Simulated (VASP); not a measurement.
SnO2: single point with LDA

Crystal: SnO2.

```
Sn O
1.0
    -3.19042    3.33922    3.33922
     3.19042   -3.33922    3.33922
     3.21625    3.31219   -3.36625
Sn O
4 8
Direct
  0.99998 0.24998 0.75000
  0.00002 0.75002 0.25000
  0.50000 0.50000 0.50000
  0.50000 0.00000 0.00000
  0.19412 0.19424 0.50069
  0.69402 0.75034 0.94375
  0.19412 0.69422 0.00067
  0.30601 0.74969 0.55625
  0.69399 0.25031 0.44375
  0.30598 0.24966 0.05625
  0.80588 0.30578 0.99933
  0.80588 0.80576 0.49931
```

```json
{
 "Program": "VASP 6.6.1",
 "Task": "single point",
 "Functional": "LDA",
 "Potentials or basis": "VASP PAW LDA potentials, release 64 (Sn_d, O)",
 "Cutoff": "520 eV",
 "k mesh": "6 × 6 × 6",
 "Occupations": "gaussian, width 0.02 eV",
 "Spin": "no spin polarisation",
 "Dipole correction": "no",
 "Further INCAR settings": "ALGO = Normal; EDIFF = 1e-06; NBANDS = 64"
}
```

```yaml
Pressure: 0.9 GPa
Largest_force: 0.022 eV/Å
Band_gap_on_the_k_mesh: 1.18 eV
```

Forces on the atoms (eV/Å):
```
Sn   0.000  0.000  0.000
Sn   0.000  0.000  0.000
Sn   0.000  0.000  0.000
Sn   0.000  0.000  0.000
O    0.000  0.001  0.022
O    0.000  0.018  0.001
O    0.001  0.001  0.022
O    0.000 -0.018 -0.001
O    0.000  0.018  0.001
O    0.000 -0.018 -0.001
O   -0.001 -0.001 -0.022
O    0.000 -0.001 -0.022
```

Stress tensor (GPa, compression positive):
```
0.25 0.04 0.41
0.04 1.99 0.14
0.41 0.14 0.32
```

Levels at points of the mesh, in eV from the valence-band top:
```
           k point  band 50  band 51  band 52  band 53  band 54  band 55
(0.00, 0.00, 0.00)    -0.82    -0.78     0.00     1.18     4.73     4.75
(0.50, 0.00, 0.00)    -0.70    -0.65    -0.65     4.34     4.36     6.35
(0.00, 0.50, 0.00)    -0.85    -0.54    -0.54     4.49     4.49     6.05
(0.50, 0.50, 0.00)    -0.88    -0.52    -0.52     4.48     4.48     6.07
(0.00, 0.00, 0.50)    -0.88    -0.53    -0.53     4.48     4.48     6.07
(0.50, 0.00, 0.50)    -0.84    -0.52    -0.52     4.49     4.49     6.05
(0.00, 0.50, 0.50)    -0.69    -0.64    -0.64     4.34     4.36     6.35
(0.50, 0.50, 0.50)    -1.26    -0.92    -0.88     4.71     4.73     6.07
```

Wall time 7.8 min on 4 MPI ranks on Oxide Virtual Turin-like Processor (shared host), peak memory 0.7 GiB a rank.

Caveat: spin-orbit coupling is left out, which moves the levels of the heavy elements.
